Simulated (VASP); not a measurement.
## TiSi6Mo: single point with PBE

Crystal: TiSi6Mo.

```
Ti Si Mo
1.0
     3.90088    0.00000    0.00000
     0.00000    1.71887    8.72852
     0.00000   -1.71887    8.72852
Ti Si Mo
1 6 1
Cartesian
  0.0000 0.0000 16.1120
  0.0000 0.0000 5.4326
  0.0000 0.0000 3.0464
  1.9504 0.0000 11.9789
  1.9504 0.0000 14.3137
  0.0000 0.0000 9.5344
  1.9504 0.0000 8.0048
  1.9504 0.0000 1.4053
```

```json
{
 "Program": "VASP 6.6.1",
 "Task": "single point",
 "Functional": "PBE",
 "Potentials or basis": "VASP PAW PBE potentials, release 64 (Ti_sv, Si, Mo_sv)",
 "Cutoff": "520 eV",
 "k mesh": "8 × 10 × 10",
 "Occupations": "gaussian, width 0.1 eV",
 "Spin": "no spin polarisation"
}
```

The pressure is 0.0 GPa and the largest force is 0.013 eV/Å. The band gap on the k mesh is zero (bands 25 and 26 overlap by 0.97 eV).

Forces in eV/Å, atoms in the order of the input:
```
Ti   0.000  0.000 -0.004
Si   0.000  0.000 -0.006
Si   0.000  0.000  0.011
Si   0.000  0.000  0.013
Si   0.000  0.000 -0.007
Si   0.000  0.000 -0.007
Si   0.000  0.000  0.001
Mo   0.000  0.000 -0.002
```

Levels at points of the mesh, in eV from the Fermi level:
| k point | band 21 | band 22 | band 23 | band 24 | band 25 | band 26 | band 27 | band 28 | band 29 | band 30 |
| --- | --- | --- | --- | --- | --- | --- | --- | --- | --- | --- |
| (0.00, 0.00, 0.00) | -2.14 | -1.98 | -1.02 | -0.88 | 0.53 | 0.56 | 0.60 | 1.04 | 1.20 | 1.33 |
| (0.50, 0.00, 0.00) | -1.11 | -0.86 | -0.57 | -0.32 | 0.24 | 0.60 | 0.72 | 0.84 | 0.91 | 1.34 |
| (0.00, 0.50, 0.00) | -2.16 | -1.79 | -1.74 | -0.66 | -0.25 | -0.24 | 0.06 | 0.12 | 0.53 | 1.01 |
| (0.50, 0.50, 0.00) | -3.15 | -3.07 | -2.61 | -2.57 | -0.26 | 0.92 | 1.07 | 1.47 | 1.47 | 1.84 |
| (0.00, 0.50, 0.50) | -2.29 | -1.87 | -1.49 | -0.88 | 0.10 | 0.60 | 0.70 | 1.12 | 1.64 | 1.92 |
| (0.50, 0.50, 0.50) | -1.40 | -0.80 | -0.79 | 0.05 | 0.12 | 0.59 | 0.82 | 1.04 | 1.53 | 1.67 |

Run time: 12 min on 1 thread of Intel(R) Xeon(R) 6975P-C (Granite Rapids) (shared host), peak memory 0.78 GiB.
